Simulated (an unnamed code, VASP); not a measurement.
**Two plane-wave programs on Sb2O**

```xyz
6
Lattice="-3.1570 3.1570 3.0430 3.1570 -3.1570 3.0430 3.1570 3.1570 -3.0430" Properties=species:S:1:pos:R:3 pbc="T T T"
Sb    1.5168    4.6739    0.0000
Sb    1.6402    1.5168    0.0000
Sb    1.6402   -1.5168    3.0430
Sb    1.5168    1.6402    3.0430
O     0.0000    0.0000    1.5215
O     0.0000    0.0000    4.5645
```

Change from the starting cell: species swapped into the In2Ag type (I4/mcm, No. 140).

Alike in both runs: functional PBE; k mesh 4 × 4 × 4; occupations gaussian, width 0.1 eV; no spin polarisation.

The unnamed code relaxed the structure, and its values are those at the end. VASP's run is a single point on that final structure, the one shown.

```csv
,VASP,unnamed code
version,VASP 6.6.1,unnamed code
potentials or method,"VASP PAW PBE potentials, release 64 (Sb, O)","scalar-relativistic, plane waves, PAW"
plane-wave cutoff (eV),520,420
valence electrons in the cell,32,72
```

|  | VASP | unnamed code | unnamed code less VASP |
| --- | --- | --- | --- |
| gap on the k mesh at the Fermi level (eV) | none | none | - |
| pressure (GPa) | -0.4 | 0.0 | +0.38 |
| rms of the force components (eV/Å) | 0.003 | 0.002 | -0.0014 |

A gap of «none» marks a metal or a gap that the smearing closes. With one functional, cell and mesh, what is left measures potentials, basis and numerics. VASP's potentials hold 32 valence electrons a cell and the unnamed code's 72, so a difference there can come from the potentials and not from the codes.

Spin-orbit coupling is off throughout.

Time and hardware:

- unnamed code: 33 s of wall time on 1 thread of an Arm Neoverse V2, started by `dft run input.yaml --threads 1 --pin off --max-ram 2560MiB --backend cpu --events-out ev --progress --plain --runs-dir out`.

Each run was timed once on a host shared with other jobs, which can slow it. The unnamed code's time covers its whole relaxation, of 9 steps. The unnamed code was a development build.
